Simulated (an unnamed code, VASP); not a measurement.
## Two plane-wave programs on RbAu2

```
CELL_PARAMETERS angstrom
-2.34949 4.09371 0.00020
-0.00129 -0.00057 4.95643
7.08874 4.11673 -0.00195
ATOMIC_POSITIONS crystal
Rb 0.49875 0.49972 0.49975
Rb 0.99966 0.50013 0.00014
Au 0.50129 0.00193 0.16644
Au 0.00115 0.99808 0.66650
Au 0.99961 0.00155 0.33361
Au 0.49955 0.99860 0.83357
```

Change from the starting cell: cell x2, atoms moved at random (sigma 0.1 Å) and cell strained at random (1.5 %), then relaxed without symmetry.

Alike in both runs: functional PBE; k mesh 6 × 4 × 4; occupations gaussian, width 0.2 eV; no spin polarisation.

The unnamed code relaxed the structure, and its values are those at the end. VASP's run is a single point on that final structure, the one shown.

|  | VASP | unnamed code |
| --- | --- | --- |
| version | VASP 6.6.1 | unnamed code |
| potentials or method | VASP PAW PBE potentials, release 64 (Rb_sv, Au) | scalar-relativistic, plane waves, PAW |
| plane-wave cutoff (eV) | 520 | 420 |
| valence electrons in the cell | 62 | 94 |

```tsv
	VASP	unnamed code	unnamed code less VASP
gap on the k mesh at the Fermi level (eV)	none	none	-
pressure (GPa)	0.0	0.1	+0.04
rms of the force components (eV/Å)	0.007	0.007	+0.0001
```

A gap of «none» marks a metal or a gap that the smearing closes. VASP's potentials hold 62 valence electrons a cell and the unnamed code's 94, so a difference there can come from the potentials and not from the codes.

Neither program's run includes spin-orbit coupling.

Run times:

- unnamed code: 220 s of wall time on 1 thread of an Arm Neoverse V1, started by `dft run input.yaml --threads 1 --pin off --max-ram 2048MiB --backend cpu --events-out ev --progress --plain --runs-dir out`.

Each run was timed once on a host shared with other jobs, which can slow it. The unnamed code's time covers its whole relaxation, of 4 steps. The unnamed code was a development build.
